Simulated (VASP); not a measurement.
# AlAs in VASP: single point with PBE+D3(BJ)

Aim: the single point of AlAs with PBE+D3(BJ).

Program: VASP 6.6.1. These are calculated values, not measurements. Logs are shortened: lines on timing, memory, paths and dates and some standing lists are left out, and cuts for length are marked.

**1. The cell of the first run**

The cell holds a slab with vacuum, 4 atoms: a = 4.038 Å, b = 4.038 Å, c = 18.417 Å, α = 90.00°, β = 90.00°, γ = 120.00°.

**2. Single point, PBE+D3(BJ) (layers slid over each other)**

Input file INCAR:

```
SYSTEM = AlAs
ALGO = Normal
DIPOL = 0.5 0.5 0.381
EDIFF = 1E-6
ENCUT = 400
GGA = PE
GGA_COMPAT = .FALSE.
IDIPOL = 3
ISIF = 2
ISMEAR = 0
IVDW = 12
LASPH = .TRUE.
LCHARG = .FALSE.
LDIPOL = .TRUE.
LREAL = .FALSE.
LWAVE = .FALSE.
NBANDS = 16
NELM = 120
NELMDL = -8
PREC = Accurate
SIGMA = 0.05
```

Input file KPOINTS:

```
k-points
0
G
  9 9 1
  0 0 0
```

Input file POSCAR:

```
AlAs
1.0
    4.0381638297      0.0000000000      0.0000000000
   -2.0190819148      3.4971524611      0.0000000000
    0.0000000000      0.0000000000     18.4172773816
Al As
2 2
Direct
    0.3333333333      0.6666666667      0.2692384215
    0.6666666667      0.7777777778      0.5178440431
    0.6666666667      0.3333333333      0.2443357890
    0.3333333333      1.1111111111      0.4929414105
```

Potentials or basis: VASP PAW PBE potentials, release 64 (Al, As).

Command:

```sh
$ cat potpaw_PBE.64/Al/POTCAR potpaw_PBE.64/As/POTCAR > POTCAR
$ mpirun -np 1 vasp_std > vasp.out
```

OUTCAR:

```text
SYSTEM = AlAs
   EDIFF = 1E-6
   ENCUT = 400
   GGA = PE
   ISIF = 2
   ISMEAR = 0
   IVDW = 12
   LASPH = .TRUE.
   LREAL = .FALSE.
   NELM = 120
   NELMDL = -8
   PREC = Accurate
 IVDW          = 12

 ion  position               nearest neighbor table
   1  0.333  0.667  0.269-   3 2.38   3 2.38   3 2.38
   2  0.667  0.778  0.518-   4 2.38   4 2.38   4 2.38
   3  0.667  0.333  0.244-   1 2.38   1 2.38   1 2.38
   4  0.333  0.111  0.493-   2 2.38   2 2.38   2 2.38

  LATTYP: Found a hexagonal cell.
 ALAT       =     4.0381638297
 C/A-ratio  =     4.5608049000

  Lattice vectors:

 A1 = (   4.0381638297,   0.0000000000,   0.0000000000)
 A2 = (  -2.0190819148,   3.4971524611,   0.0000000000)
 A3 = (   0.0000000000,   0.0000000000,  18.4172773816)

Analysis of symmetry for initial positions (statically):
=====================================================================
 Subroutine PRICEL returns:
 Original cell was already a primitive cell.

 Routine SETGRP: Setting up the symmetry group for a
 hexagonal supercell.

 Subroutine GETGRP returns: Found  1 space group operations
 (whereof  1 operations were pure point group operations)
 out of a pool of 24 trial point group operations.

The static configuration has the point symmetry C_1 .

Analysis of symmetry for dynamics (positions and initial velocities):
=====================================================================
 Subroutine PRICEL returns:
 Original cell was already a primitive cell.

 Routine SETGRP: Setting up the symmetry group for a
 hexagonal supercell.

 Subroutine GETGRP returns: Found  1 space group operations
 (whereof  1 operations were pure point group operations)
 out of a pool of 24 trial point group operations.

The dynamic configuration has the point symmetry C_1 .

 Subroutine INISYM returns: Found  1 space group operations
 (whereof  1 operations are pure point group operations),
 and found     1 'primitive' translations

----------------------------------------------------------------------------------------

                                     Primitive cell

  volume of cell :     260.0902

  direct lattice vectors                    reciprocal lattice vectors
     4.038163830  0.000000000  0.000000000     0.247637303  0.142973464  0.000000000
    -2.019081915  3.497152461  0.000000000     0.000000000  0.285946927  0.000000000
     0.000000000  0.000000000 18.417277382     0.000000000  0.000000000  0.054296842

  length of vectors
     4.038163830  4.038163830 18.417277382     0.285946927  0.285946927  0.054296842

  position of ions in fractional coordinates (direct lattice)
     0.333333333  0.666666667  0.269238421
     0.666666667  0.777777778  0.517844043
     0.666666667  0.333333333  0.244335789
     0.333333333  0.111111111  0.492941411

  ion indices of the primitive-cell ions
   primitive index   ion index
                 1           1
                 2           2
                 3           3
                 4           4

----------------------------------------------------------------------------------------

 KPOINTS: k-points

Automatic generation of k-mesh.
 Grid dimensions read from file:
 generate k-points for:    9    9    1

 Generating k-lattice:

  Cartesian coordinates                     Fractional coordinates (reciprocal lattice)
     0.027515256  0.015885940  0.000000000     0.111111111  0.000000000  0.000000000
     0.000000000  0.031771881  0.000000000     0.000000000  0.111111111  0.000000000
     0.000000000  0.000000000  0.054296842     0.000000000  0.000000000  1.000000000

  Length of vectors
     0.031771881  0.031771881  0.054296842

  Shift w.r.t. Gamma in fractional coordinates (k-lattice)
     0.000000000  0.000000000  0.000000000

 Subroutine IBZKPT returns following result:
 ===========================================

 Found     41 irreducible k-points:

 Following reciprocal coordinates:
            Coordinates               Weight
  0.000000  0.000000  0.000000      1.000000
  0.111111  0.000000  0.000000      2.000000
  0.000000  0.111111  0.000000      2.000000
 -0.111111  0.111111  0.000000      2.000000
  0.222222  0.000000  0.000000      2.000000
  0.000000  0.222222  0.000000      2.000000
[... 16 lines left out ...]
  0.333333  0.111111  0.000000      2.000000
 -0.111111  0.444444  0.000000      2.000000
 [... further k-points ...]
   k-points           NKPTS =     41   k-points in BZ     NKDIM =     41   number of bands    NBANDS=     16
   number of dos      NEDOS =    301   number of ions     NIONS =      4
   total plane-waves  NPLWV =  94080
   dimension x,y,z NGX =    28 NGY =   28 NGZ =  120
   dimension x,y,z NGXF=    56 NGYF=   56 NGZF=  240
   ions per type =               2   2
   NGX,Y,Z   is equivalent  to a cutoff of  11.53, 11.53, 10.83 a.u.
   NGXF,Y,Z  is equivalent  to a cutoff of  23.05, 23.05, 21.66 a.u.
 SYSTEM =  AlAs
   PREC   = accura    normal or accurate (medium, high low for compatibility)
   ISTART =      0    job   : 0-new  1-cont  2-samecut
   ICHARG =      2    charge: 1-file 2-atom 10-const
   ISPIN  =      1    spin polarized calculation?
   LNONCOLLINEAR =      F non collinear calculations
   LSORBIT =      F    spin-orbit coupling
   LASPH  =      T    aspherical Exc in radial PAW
   ENCUT  =  400.0 eV  29.40 Ry    5.42 a.u.   6.59  6.59 30.03*2*pi/ulx,y,z
   NELM   =    120;   NELMIN=  2; NELMDL= -8     # of ELM steps
   EDIFF  = 0.1E-05   stopping-criterion for ELM
   LREAL  =      F    real-space projection
   EDIFFG = 0.1E-04   stopping-criterion for IOM
   NSW    =      0    number of steps for IOM
   IBRION =     -1    ionic relax: 0-MD 1-quasi-New 2-CG
   NFREE  =      0    steps in history (QN), initial steepest desc. (CG)
   ISIF   =      2    stress and relaxation
   ISYM   =      2    0-nonsym 1-usesym 2-fastsym
   POTIM  = 0.5000    time-step for ionic-motion
   TEBEG  =    0.0;   TEEND  =   0.0 temperature during run
   PSTRESS=    0.0 pullay stress
   NELECT =      16.0000    total number of electrons
   NUPDOWN=      -1.0000    fix difference up-down
   EMIN   =  10.00;   EMAX   =-10.00  energy-range for DOS
   EFERMI =   0.00;   METHOD = LEGACY
   ISMEAR =     0;   SIGMA  =   0.05  broadening in eV -4-tet -1-fermi 0-gaus
   EFERMI_NEDOS =   21; number of points for ismear=-14 and -15
   IALGO  =     38    algorithm
   IMIX   =      4    mixing-type and parameters
     AMIX     =   0.40;   BMIX     =  1.00
     AMIX_MAG =   1.60;   BMIX_MAG =  1.00
  volume/ion in A,a.u.               =      65.02       438.79
  Fermi-wavevector in a.u.,A,eV,Ry     =   0.646259  1.221253  5.682489  0.417651
  Thomas-Fermi vector in A             =   1.714184
   LORBIT       =      0    0 simple, 1 ext, 2 COOP (PROOUT), +10 PAW based schemes
   GGA     = PE    functional components
   LHFCALC =     F    Hartree Fock is set to
   AEXX    =    0.0000 exact exchange contribution
   IVDW    =    12    specifies the selected vdW correction
   LEPSILON=     F    determine dielectric tensor
   LRPA    =     F    only Hartree local field effects (RPA)
 non-spin polarized calculation
 Gauss-broadening in eV      SIGMA  =   0.05
  energy-cutoff  :      400.00
  volume of cell :      260.09
 maximum number of plane-waves:      4789
   NGX = 13   NGY = 13   NGZ = 61

 number of electron      15.9999999 magnetization

 dipolmoment           0.000000      0.000000     -0.124360 electrons x Angstroem

 Free energy of the ion-electron system (eV)
  ---------------------------------------------------
  ext. energy  EPLUGINS =         0.00000000
  ---------------------------------------------------
  free energy    TOTEN  =       -16.76811018 eV

  energy without entropy =      -16.76811018  energy(sigma->0) =      -16.76811018

 E-fermi :  -1.4296     XC(G=0):  -4.1380

 val. band max:       -1.6514292025   @ k =   0.3333   0.3333   0.0000
 cond. band min:      -0.6839703582   @ k =   0.0000   0.0000   0.0000
 fundamental gap:      0.9674588443
 Fermi energy:        -1.4295791263

 k-point     1 :       0.0000    0.0000    0.0000
  band No.  band energies     occupation
      1     -13.3498      2.00000
      2     -12.5537      2.00000
      3      -4.6812      2.00000
      4      -3.6205      2.00000
      5      -3.0051      2.00000
      6      -2.9971      2.00000
[... 8 lines left out ...]
     15       3.0510      0.00000
     16       3.0988      0.00000

 k-point     2 :       0.1111    0.0000    0.0000
  band No.  band energies     occupation
      1     -13.2507      2.00000
      2     -12.4546      2.00000
      3      -4.6305      2.00000
      4      -3.9440      2.00000
      5      -3.5134      2.00000
      6      -3.1770      2.00000
[... 8 lines left out ...]
     15       3.0837      0.00000
     16       3.1466      0.00000

 k-point     3 :       0.0000    0.1111    0.0000
  band No.  band energies     occupation
      1     -13.2506      2.00000
      2     -12.4546      2.00000
      3      -4.6262      2.00000
      4      -3.9617      2.00000
      5      -3.5053      2.00000
      6      -3.1724      2.00000
[... 8 lines left out ...]
     15       3.0426      0.00000
     16       3.1675      0.00000

 k-point     4 :      -0.1111    0.1111    0.0000
  band No.  band energies     occupation
      1     -13.2506      2.00000
      2     -12.4545      2.00000
      3      -4.6263      2.00000
      4      -3.9613      2.00000
      5      -3.5063      2.00000
      6      -3.1716      2.00000
[... 8 lines left out ...]
     15       3.0199      0.00000
     16       3.1979      0.00000

 k-point     5 :       0.2222    0.0000    0.0000
  band No.  band energies     occupation
      1     -12.9727      2.00000
      2     -12.1766      2.00000
      3      -5.4963      2.00000
      4      -4.7360      2.00000
      5      -4.0288      2.00000
      6      -3.5436      2.00000
[... 8 lines left out ...]
     15       3.7445      0.00000
     16       3.8399      0.00000

 k-point     6 :       0.0000    0.2222    0.0000
  band No.  band energies     occupation
      1     -12.9723      2.00000
      2     -12.1765      2.00000
      3      -5.5009      2.00000
      4      -4.7380      2.00000
      5      -4.0295      2.00000
      6      -3.5395      2.00000
[... 8 lines left out ...]
     15       3.7261      0.00000
     16       3.8422      0.00000
[... 267 lines left out ...]
 k-point    21 :       0.1111    0.2222    0.0000
  band No.  band energies     occupation
      1     -12.7262      2.00000
      2     -11.9306      2.00000
      3      -6.2279      2.00000
      4      -5.4429      2.00000
      5      -4.0954      2.00000
      6      -3.7314      2.00000
[... 8 lines left out ...]
     15       3.6577      0.00000
     16       4.2653      0.00000

 k-point    22 :       0.3333   -0.1111    0.0000
  band No.  band energies     occupation
      1     -12.7265      2.00000
      2     -11.9306      2.00000
      3      -6.2249      2.00000
      4      -5.4429      2.00000
      5      -4.0956      2.00000
      6      -3.7342      2.00000
[... 8 lines left out ...]
     15       3.6675      0.00000
     16       4.2096      0.00000

 k-point    23 :       0.3333    0.1111    0.0000
  band No.  band energies     occupation
      1     -12.3627      2.00000
      2     -11.5669      2.00000
      3      -7.1577      2.00000
      4      -6.3713      2.00000
      5      -4.4670      2.00000
      6      -3.6730      2.00000
[... 8 lines left out ...]
     15       4.5554      0.00000
     16       4.7548      0.00000

 k-point    24 :      -0.1111    0.4444    0.0000
  band No.  band energies     occupation
      1     -12.3612      2.00000
      2     -11.5665      2.00000
      3      -7.1680      2.00000
      4      -6.3706      2.00000
      5      -4.4625      2.00000
      6      -3.6735      2.00000
[... 8 lines left out ...]
     15       4.6179      0.00000
     16       4.8028      0.00000

 [... further k-points ...]

------------------------ aborting loop because EDIFF is reached ----------------------------------------

 vacuum level on the upper side and lower side of the slab       (xc-potential included)        -0.787         0.753

 Edisp (eV)   -0.67203

 E8    (eV) :    -0.3001

  FORCE on cell =-STRESS in cart. coord.  units (eV):
  Direction    XX          YY          ZZ          XY          YZ          ZX
  --------------------------------------------------------------------------------------
  -------------------------------------------------------------------------------------
  Total       0.00433     0.02232    -0.46194     0.02943    -0.08572    -0.05689
  in kB       0.02667     0.13747    -2.84560     0.18129    -0.52806    -0.35046
  external pressure =       -0.89 kB  Pullay stress =        0.00 kB

 VOLUME and BASIS-vectors are now :
 -----------------------------------------------------------------------------
  energy-cutoff  :      400.00
  volume of cell :      260.09
      direct lattice vectors                 reciprocal lattice vectors
     4.038163830  0.000000000  0.000000000     0.247637303  0.142973464  0.000000000
    -2.019081915  3.497152461  0.000000000     0.000000000  0.285946927  0.000000000
     0.000000000  0.000000000 18.417277382     0.000000000  0.000000000  0.054296842

 POSITION                                       TOTAL-FORCE (eV/Angst)
 -----------------------------------------------------------------------------------
     -0.00000      2.33143      4.95864        -0.015927     -0.003263      0.086041
      1.12171      2.72001      9.53728         0.017156      0.009025     -0.017159
      2.01908      1.16572      4.50000         0.028557      0.022645      0.017661
      1.12171      0.38857      9.07864        -0.029786     -0.028407     -0.086543
 -----------------------------------------------------------------------------------
    total drift:                               -0.000014     -0.000018     -0.000086

  FREE ENERGIE OF THE ION-ELECTRON SYSTEM (eV)
  ---------------------------------------------------
  free  energy   TOTEN  =       -17.4401414420 eV

  energy  without entropy=      -17.4401414420  energy(sigma->0) =      -17.44014144

 vacuum level on the upper side and lower side of the slab         2.313         3.911
```

It took 3.6 min on 1 thread of Intel Xeon 8481C, shared host; peak memory 0.35 GiB.

Results:

- Free energy: -17.4401 eV
- Largest force: 0.096 eV/Å
- Band gap on the k mesh: 0.97 eV (least direct gap 1.24 eV)
- Dispersion energy per atom: -0.168 eV

Forces in eV/Å, atoms in the order of the input:
```
Al  -0.016 -0.003  0.086
Al   0.017  0.009 -0.017
As   0.029  0.023  0.018
As  -0.030 -0.028 -0.087
```

Caveat: the cell differs from its parent crystal (layers slid over each other).
